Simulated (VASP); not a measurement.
# YbN (Pm-3m) in VASP: single point with PBE

Aim: the single point of YbN with PBE.

Program: VASP 6.6.1. These are calculated values, not measurements. Logs are shortened: lines on timing, memory, paths and dates and some standing lists are left out, and cuts for length are marked.

## 1. The cell of the first run

It takes space group Pm-3m (No. 221, cubic). Conventional cell: a = 2.910 Å, b = 2.910 Å, c = 2.910 Å, α = 90.00°, β = 90.00°, γ = 90.00°. Within 3.3 Å of Yb (site symmetry m-3m) lie 8 N at 2.52 Å and 6 Yb at 2.91 Å. N (site symmetry m-3m) has 8 Yb at 2.52 Å and 6 N at 2.91 Å within 3.3 Å.

## 2. Single point, PBE, collinear spin, ferromagnetic start

The input, INCAR:

```
ALGO     = Normal         # electronic algorithm
EDIFF    = 1E-6           # SCF threshold, eV
ENCUT    = 600            # plane-wave cutoff, eV
GGA      = PE             # functional
GGA_COMPAT= False        
ISIF     = 2              # what is computed and relaxed
ISMEAR   = -1             # smearing method
ISPIN    = 2              # spin polarisation
LASPH    = True           # aspherical terms in the spheres
LCHARG   = False          # write CHGCAR
LMAXMIX  = 6              # l up to which the mixer works
LORBIT   = 11             # projections on sites
LREAL    = False          # projectors in reciprocal space
LWAVE    = False          # write WAVECAR
MAGMOM   = 2.5 0          # initial moments
NBANDS   = 26             # bands
NELM     = 200            # most SCF steps
PREC     = Accurate       # precision mode
SIGMA    = 0.05           # smearing width, eV
```

The input, KPOINTS:

```
k-points
0
Gamma
  9 9 9
```

The input, POSCAR:

```
YbN
1.0
    2.9096680100      0.0000000000      0.0000000000
    0.0000000000      2.9096680100      0.0000000000
    0.0000000000      0.0000000000      2.9096680100
Yb N
1 1
Direct
    0.0000000000      0.0000000000      0.0000000000
    0.5000000000      0.5000000000      0.5000000000
```

Potentials or basis: VASP PAW PBE potentials, release 64 (Yb, N).

Started as:

```console
> cat potpaw_PBE.64/Yb/POTCAR potpaw_PBE.64/N/POTCAR > POTCAR
> mpirun -np 1 vasp_std > vasp.out
```

OUTCAR:

```text
EDIFF = 1E-6
   ENCUT = 600
   GGA = PE
   ISIF = 2
   ISMEAR = -1
   ISPIN = 2
   LASPH = True
   LORBIT = 11
   LREAL = False
   NELM = 200
   PREC = Accurate

 ion  position               nearest neighbor table
   1  0.000  0.000  0.000-   2 2.52   2 2.52   2 2.52   2 2.52   2 2.52   2 2.52   2 2.52   2 2.52

   2  0.500  0.500  0.500-   1 2.52   1 2.52   1 2.52   1 2.52   1 2.52   1 2.52   1 2.52   1 2.52

  LATTYP: Found a simple cubic cell.
 ALAT       =     2.9096680100

  Lattice vectors:

 A1 = (   2.9096680100,   0.0000000000,   0.0000000000)
 A2 = (   0.0000000000,   2.9096680100,   0.0000000000)
 A3 = (   0.0000000000,   0.0000000000,   2.9096680100)

Analysis of symmetry for initial positions (statically):
=====================================================================
 Subroutine PRICEL returns:
 Original cell was already a primitive cell.

 Routine SETGRP: Setting up the symmetry group for a
 simple cubic supercell.

 Subroutine GETGRP returns: Found 48 space group operations
 (whereof 48 operations were pure point group operations)
 out of a pool of 48 trial point group operations.

The static configuration has the point symmetry O_h .

Analysis of symmetry for dynamics (positions and initial velocities):
=====================================================================
 Subroutine PRICEL returns:
 Original cell was already a primitive cell.

 Routine SETGRP: Setting up the symmetry group for a
 simple cubic supercell.

 Subroutine GETGRP returns: Found 48 space group operations
 (whereof 48 operations were pure point group operations)
 out of a pool of 48 trial point group operations.

The dynamic configuration has the point symmetry O_h .

Analysis of structural, dynamic, and magnetic symmetry:
=====================================================================
 Subroutine PRICEL returns:
 Original cell was already a primitive cell.

 Routine SETGRP: Setting up the symmetry group for a
 simple cubic supercell.

 Subroutine GETGRP returns: Found 48 space group operations
 (whereof 48 operations were pure point group operations)
 out of a pool of 48 trial point group operations.

The overall configuration has the point symmetry O_h .

 Subroutine INISYM returns: Found 48 space group operations
 (whereof 48 operations are pure point group operations),
 and found     1 'primitive' translations

----------------------------------------------------------------------------------------

                                     Primitive cell

  volume of cell :      24.6337

  direct lattice vectors                    reciprocal lattice vectors
     2.909668010  0.000000000  0.000000000     0.343681821  0.000000000  0.000000000
     0.000000000  2.909668010  0.000000000     0.000000000  0.343681821  0.000000000
     0.000000000  0.000000000  2.909668010     0.000000000  0.000000000  0.343681821

  length of vectors
     2.909668010  2.909668010  2.909668010     0.343681821  0.343681821  0.343681821

  position of ions in fractional coordinates (direct lattice)
     0.000000000  0.000000000  0.000000000
     0.500000000  0.500000000  0.500000000

  ion indices of the primitive-cell ions
   primitive index   ion index
                 1           1
                 2           2

----------------------------------------------------------------------------------------

 KPOINTS: k-points

Automatic generation of k-mesh.
 Grid dimensions read from file:
 generate k-points for:    9    9    9

 Generating k-lattice:

  Cartesian coordinates                     Fractional coordinates (reciprocal lattice)
     0.038186869  0.000000000  0.000000000     0.111111111  0.000000000  0.000000000
     0.000000000  0.038186869  0.000000000     0.000000000  0.111111111  0.000000000
     0.000000000  0.000000000  0.038186869     0.000000000  0.000000000  0.111111111

  Length of vectors
     0.038186869  0.038186869  0.038186869

  Shift w.r.t. Gamma in fractional coordinates (k-lattice)
     0.000000000  0.000000000  0.000000000

 Subroutine IBZKPT returns following result:
 ===========================================

 Found     35 irreducible k-points:

 Following reciprocal coordinates:
            Coordinates               Weight
  0.000000  0.000000  0.000000      1.000000
  0.111111  0.000000  0.000000      6.000000
  0.222222  0.000000  0.000000      6.000000
  0.333333  0.000000  0.000000      6.000000
  0.444444  0.000000  0.000000      6.000000
  0.111111  0.111111  0.000000     12.000000
[... 16 lines left out ...]
  0.333333  0.333333  0.111111     24.000000
  0.444444  0.333333  0.111111     48.000000
 [... further k-points ...]
   k-points           NKPTS =     35   k-points in BZ     NKDIM =     35   number of bands    NBANDS=     26
   number of dos      NEDOS =    301   number of ions     NIONS =      2
   total plane-waves  NPLWV =  13824
   dimension x,y,z NGX =    24 NGY =   24 NGZ =   24
   dimension x,y,z NGXF=    48 NGYF=   48 NGZF=   48
   ions per type =               1   1
   NGX,Y,Z   is equivalent  to a cutoff of  13.71, 13.71, 13.71 a.u.
   NGXF,Y,Z  is equivalent  to a cutoff of  27.43, 27.43, 27.43 a.u.
 SYSTEM =  unknown system
   PREC   = accura    normal or accurate (medium, high low for compatibility)
   ISTART =      0    job   : 0-new  1-cont  2-samecut
   ICHARG =      2    charge: 1-file 2-atom 10-const
   ISPIN  =      2    spin polarized calculation?
   LNONCOLLINEAR =      F non collinear calculations
   LSORBIT =      F    spin-orbit coupling
   LASPH  =      T    aspherical Exc in radial PAW
   ENCUT  =  600.0 eV  44.10 Ry    6.64 a.u.   5.81  5.81  5.81*2*pi/ulx,y,z
   NELM   =    200;   NELMIN=  2; NELMDL= -5     # of ELM steps
   EDIFF  = 0.1E-05   stopping-criterion for ELM
   LREAL  =      F    real-space projection
   EDIFFG = 0.1E-04   stopping-criterion for IOM
   NSW    =      0    number of steps for IOM
   IBRION =     -1    ionic relax: 0-MD 1-quasi-New 2-CG
   NFREE  =      0    steps in history (QN), initial steepest desc. (CG)
   ISIF   =      2    stress and relaxation
   ISYM   =      2    0-nonsym 1-usesym 2-fastsym
   POTIM  = 0.5000    time-step for ionic-motion
   TEBEG  =    0.0;   TEEND  =   0.0 temperature during run
   PSTRESS=    0.0 pullay stress
   NELECT =      29.0000    total number of electrons
   NUPDOWN=      -1.0000    fix difference up-down
   EMIN   =  10.00;   EMAX   =-10.00  energy-range for DOS
   EFERMI =   0.00;   METHOD = LEGACY
   ISMEAR =    -1;   SIGMA  =   0.05  broadening in eV -4-tet -1-fermi 0-gaus
   EFERMI_NEDOS =   21; number of points for ismear=-14 and -15
   IALGO  =     38    algorithm
   IMIX   =      4    mixing-type and parameters
     AMIX     =   0.40;   BMIX     =  1.00
     AMIX_MAG =   1.60;   BMIX_MAG =  1.00
  volume/ion in A,a.u.               =      12.32        83.12
  Fermi-wavevector in a.u.,A,eV,Ry     =   1.728611  3.266602 40.655536  2.988098
  Thomas-Fermi vector in A             =   2.803513
   LORBIT       =     11    0 simple, 1 ext, 2 COOP (PROOUT), +10 PAW based schemes
   GGA     = PE    functional components
   LHFCALC =     F    Hartree Fock is set to
   AEXX    =    0.0000 exact exchange contribution
   IVDW    =     0    specifies the selected vdW correction
   LEPSILON=     F    determine dielectric tensor
   LRPA    =     F    only Hartree local field effects (RPA)
 spin polarized calculation
  energy-cutoff  :      600.00
  volume of cell :       24.63
 maximum number of plane-waves:       843
 NGX is ok and might be reduce to    24

 number of electron      28.9999996 magnetization       0.4597961

 Free energy of the ion-electron system (eV)
  ---------------------------------------------------
  ext. energy  EPLUGINS =         0.00000000
  ---------------------------------------------------
  free energy    TOTEN  =       -12.80879004 eV

  energy without entropy =      -12.78733687  energy(sigma->0) =      -12.79806345

 E-fermi :   4.1659     XC(G=0): -12.9806

 val. band max:        4.1449245436   @ k =   0.3333   0.2222   0.2222
 cond. band min:       4.1857360602   @ k =   0.1111   0.1111   0.1111
 fundamental gap:      0.0408115166
 Fermi energy:         4.1658888528

 spin component 1

 k-point     1 :       0.0000    0.0000    0.0000
  band No.  band energies     occupation
      1     -47.3272      1.00000
      2     -18.8501      1.00000
      3     -18.8501      1.00000
      4     -18.8501      1.00000
      5     -10.2031      1.00000
      6       2.9200      1.00000
[... 18 lines left out ...]
     25      26.7300      0.00000
     26      26.7300      0.00000
[... 644 lines left out ...]
      4     -18.7525      1.00000
      5      -8.5268      1.00000
      6       0.7326      1.00000
[... 18 lines left out ...]
     25      27.5459      0.00000
     26      29.3877      0.00000

 [... further k-points ...]

 spin component 2

 k-point     1 :       0.0000    0.0000    0.0000
  band No.  band energies     occupation
      1     -47.1984      1.00000
      2     -18.7612      1.00000
      3     -18.7612      1.00000
      4     -18.7612      1.00000
      5     -10.0242      1.00000
      6       3.1486      1.00000
[... 18 lines left out ...]
     25      26.8136      0.00000
     26      26.8136      0.00000
[... 644 lines left out ...]
      4     -18.6638      1.00000
      5      -8.3207      1.00000
      6       0.8732      1.00000
[... 18 lines left out ...]
     25      27.5784      0.00000
     26      29.4437      0.00000

 [... further k-points ...]
[... 5 lines left out ...]
  --------------------------------------------------------------------------------------
  -------------------------------------------------------------------------------------
  Total        1.3942536      1.3942536      1.3942536      0.0000000      0.0000000      0.0000000
  in kB       90.6821964     90.6821964     90.6821964      0.0000000      0.0000000      0.0000000
  external PRESSURE =      90.6821964 kB  Pullay stress =       0.0000000 kB

 VOLUME and BASIS-vectors are now :
 -----------------------------------------------------------------------------
  energy-cutoff  :      600.00
  volume of cell :       24.63
      direct lattice vectors                 reciprocal lattice vectors
     2.909668010  0.000000000  0.000000000     0.343681821  0.000000000  0.000000000
     0.000000000  2.909668010  0.000000000     0.000000000  0.343681821  0.000000000
     0.000000000  0.000000000  2.909668010     0.000000000  0.000000000  0.343681821

 POSITION                                       TOTAL-FORCE (eV/Angst)
 -----------------------------------------------------------------------------------
      0.00000      0.00000      0.00000         0.000000      0.000000      0.000000
      1.45483      1.45483      1.45483         0.000000      0.000000      0.000000
 -----------------------------------------------------------------------------------
    total drift:                               -0.000000      0.000000      0.000000

  FREE ENERGIE OF THE ION-ELECTRON SYSTEM (eV)
  ---------------------------------------------------
  free  energy   TOTEN  =       -12.8087900389 eV

  energy  without entropy=      -12.7873368697  energy(sigma->0) =      -12.79806345

 total charge

# of ion       s       p       d       f       tot
--------------------------------------------------
    1        2.164   6.127   0.615  13.431  22.338
    2        1.251   2.361   0.000   0.000   3.612
--------------------------------------------------
tot          3.415   8.488   0.615  13.431  25.950

 magnetization (x)

# of ion       s       p       d       f       tot
--------------------------------------------------
    1       -0.001  -0.000  -0.001   0.306   0.304
    2        0.006   0.108   0.000   0.000   0.113
--------------------------------------------------
tot          0.005   0.107  -0.001   0.306   0.417
```

Run time: 1.9 min. Hardware: 1 thread of Intel Xeon 8259CL, shared host; peak memory 0.19 GiB.

What came out:

| Quantity | Value |
| --- | --- |
| Free energy | -12.8088 eV |
| Pressure | 9.1 GPa |
| Net moment | 0.46 μB per cell |
| Site moments | Yb +0.30; N +0.11 μB |
| Valence electrons inside the program's atomic spheres | Yb 22.34; N 3.61 |

Caveat: the cell stands under pressure; spin-orbit coupling is left out, which moves the levels of the heavy elements. The state reached can hang on the start; a lower one may exist.
